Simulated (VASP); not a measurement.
A run of VASP 6.6.1 is set up as follows.

INCAR

```
PREC = Accurate ; ENCUT = 520
EDIFF = 1E-7 ; ISMEAR = 0
SIGMA = 0.05 ; LREAL = False
LASPH = True ; NELM = 150
ALGO = Normal ; ISIF = 2
LWAVE = False ; LCHARG = True
ISPIN = 2 ; MAGMOM = 1.32 -0.03
LORBIT = 11 ; LMAXMIX = 6
LDAU = True ; LDAUTYPE = 2
LDAUL = 3 -1 ; LDAUU = 3 0
LDAUJ = 0 0 ; LDAUPRINT = 1
GGA = PE ; LELF = True
LVHAR = True ; NBANDS = 20
```

File KPOINTS:

```
regular mesh
0
Gamma
  10 10 10
```

Contents of POSCAR:

```
PaSb
1.0
    3.8441239756      0.0000000000      0.0000000000
    0.0000000000      3.8441239756      0.0000000000
    0.0000000000      0.0000000000      3.8441239756
Pa Sb
1 1
Direct
    0.0000000000      0.0000000000      0.0000000000
    0.5000000000      0.5000000000      0.5000000000
```

Potentials or basis: VASP PAW PBE potentials, release 64 (Pa, Sb).

Command:

```console
$ cat potpaw_PBE.64/Pa/POTCAR potpaw_PBE.64/Sb/POTCAR > POTCAR
$ mpirun -np 1 vasp_std > vasp.out
```

What does it give for the pressure?

-8.6 GPa.

Estimate the band gap on the k mesh.

zero (filled and empty bands overlap).

Estimate the net moment.

0.00 μB per cell.

Eigenvalues of the final occupation matrices:
```tsv
site	spin	trace	eigenvalues
site 1 f	1	0.44	0.02 0.02 0.02 0.08 0.08 0.08 0.16
site 1 f	2	0.44	0.02 0.02 0.02 0.08 0.08 0.08 0.16
```

Caveat: the cell stands under tension; spin-orbit coupling is left out, which moves the levels of the heavy elements; the U is typed as a test and isn't derived for this compound.

The PBE+U single point behind this (2 atoms in its input) needed 3 min of wall time on one MPI rank of Intel Xeon Platinum 8259CL (Skylake/Cascade Lake). The host was shared with other jobs, which can slow a run.
